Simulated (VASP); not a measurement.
A run of VASP 6.6.1 is set up as follows.

File INCAR:

```
PREC = Accurate
ENCUT = 500
EDIFF = 1E-6
ISMEAR = 0
SIGMA = 0.01
LREAL = F
LASPH = T
NELM = 120
ALGO = Normal
ISIF = 2
LWAVE = F
LCHARG = F
GGA = PE
NBANDS = 50
GGA_COMPAT = F
```

Contents of KPOINTS:

```
Automatic mesh
0
Gamma
  2 6 6
```

File POSCAR:

```
SnSe
1.0
   11.0384621201      0.0000000000      0.0000000000
    0.0000000000      4.0666449406      0.0000000000
    0.0000000000      0.0000000000      4.0939180619
Sn Se
4 4
Direct
    0.1166433744      0.2500000000      0.0014253350
    0.3833566256      0.7500000000      0.5014253350
    0.6166433744      0.2500000000      0.4985746650
    0.8833566256      0.7500000000      0.9985746650
    0.3613262037      0.2500000000      0.0004583424
    0.1386737963      0.7500000000      0.5004583424
    0.8613262037      0.2500000000      0.4995416576
    0.6386737963      0.7500000000      0.9995416576
```

Potentials or basis: VASP PAW PBE potentials, release 64 (Sn_d, Se).

Run with:

```bash
$ cat potpaw_PBE.64/Sn_d/POTCAR potpaw_PBE.64/Se/POTCAR > POTCAR
$ mpirun -np 1 vasp_std > vasp.out
```

**Question.** Estimate the pressure.

**Answer.** 10.1 GPa.

**Question.** Predict the band gap on the k mesh.

**Answer.** 0.06 eV.

Forces in eV/Å, atoms in the order of the input:
```
Sn  -0.016  0.000  0.000
Sn   0.016  0.000  0.000
Sn  -0.016  0.000  0.000
Sn   0.016  0.000  0.000
Se   0.012  0.000  0.000
Se  -0.012  0.000  0.000
Se   0.012  0.000  0.000
Se  -0.012  0.000  0.000
```

Caveat: the cell stands under pressure; semilocal functionals underestimate gaps, and a narrow one can read as zero; spin-orbit coupling is left out, which moves the levels of the heavy elements. A k mesh can miss the band edges.

Cost: the PBE single point behind this (8 atoms in its input) took 4.3 min (wall time) on one MPI rank of virtual AMD Turin. The host was shared, so the time is rough.
